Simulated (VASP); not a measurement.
Write the native input for VASP 6.6.1 that does the following.

| Property | Result |
| --- | --- |
| Task | single point |
| Functional | PBE |
| Dispersion | D3(BJ) |
| Potentials or basis | VASP PAW PBE potentials, release 64 (Li_sv, Zr_sv, N) |
| Cutoff | 520 eV |
| k mesh | 2 × 2 × 1 |
| Occupations | fermi-dirac, width 0.05 eV |
| Spin | no spin polarisation |
| Dipole correction | no |
| Further INCAR settings | LREAL = Auto; ALGO = Normal; EDIFF = 1e-06; NBANDS = 100 |

The structure of Li3Zr8N12 (a cell with a defect) lies in POSCAR:

```
Li3Zr8N12
1.0
    5.7061540000     -3.3044350000      0.0000000000
    5.7061540000      3.3044350000      0.0000000000
    0.0000000000      0.0000000000      8.7972140000
Li Zr N
3 8 12
Direct
    0.5459968376      0.3483533675      0.1611305579
    0.4127193300      0.6529722023      0.8925212005
    0.6342857817      0.3211914101      0.6464319272
    0.9854777848      0.3419487095      0.3809842525
    0.6830149067      0.0035946730      0.3743571544
    0.0322103907      0.6443573991      0.1267901406
    0.3474383404      0.9694206157      0.1258693946
    0.9800174258      0.3202979881      0.8533156065
    0.6908647827     -0.0044129274      0.8830636608
    0.0600303515      0.6534449595      0.6352238334
    0.4006659236      0.9469317754      0.6246068358
    0.0525318757      0.3065541216      0.1499338313
    0.6832349692      0.9588342774      0.1273926041
    0.9790552223      0.6759474293      0.3608301446
    0.3605502765      0.0297826869      0.3776536526
    0.3259164255      0.6726020162      0.1059994676
    0.6982434575      0.2856767101      0.3648314114
    0.0835094650      0.3003392710      0.6229472194
    0.6989724284      0.9448843620      0.6313248717
    0.9597909649      0.6358021438      0.8806083380
    0.3486217252      0.0627937395      0.8858713679
    0.3448748068      0.6763384307      0.6499330356
    0.6764293475      0.3095587629      0.8730263922
```

One way to write it, as run:

INCAR

```
  ALGO = Normal
  EDIFF = 1E-6
  ENCUT = 520
  GGA = PE
  ISIF = 2
  ISMEAR = -1
  IVDW = 12
  LASPH = T
  LCHARG = T
  LELF = T
  LREAL = Auto
  LVHAR = T
  LWAVE = F
  NBANDS = 100
  NELM = 100
  PREC = Accurate
  SIGMA = 0.05
```

KPOINTS

```
k-points
0
Gamma
  2 2 1
```

Potentials or basis: VASP PAW PBE potentials, release 64 (Li_sv, Zr_sv, N).

Launch:

```sh
$ cat potpaw_PBE.64/Li_sv/POTCAR potpaw_PBE.64/Zr_sv/POTCAR potpaw_PBE.64/N/POTCAR > POTCAR
$ mpirun -np 1 vasp_std > vasp.out
```

Results of the run:

```json
{
 "Largest force": "4.377 eV/Å",
 "Band gap on the k mesh": "zero (an odd number of electrons rules out a gap without spin polarisation)",
 "Dispersion energy per atom": "-0.270 eV"
}
```

Caveat: the k points lie up to 0.71 Å⁻¹ apart, too coarse for converged energies and pressures of a metal; an odd number of electrons without spin polarisation forces a metal; a magnetic or distorted state may lie lower.

Run time: 3.6 min on 1 thread of Intel(R) Xeon(R) 6975P-C (Granite Rapids), on a shared host, peak memory 0.44 GiB.
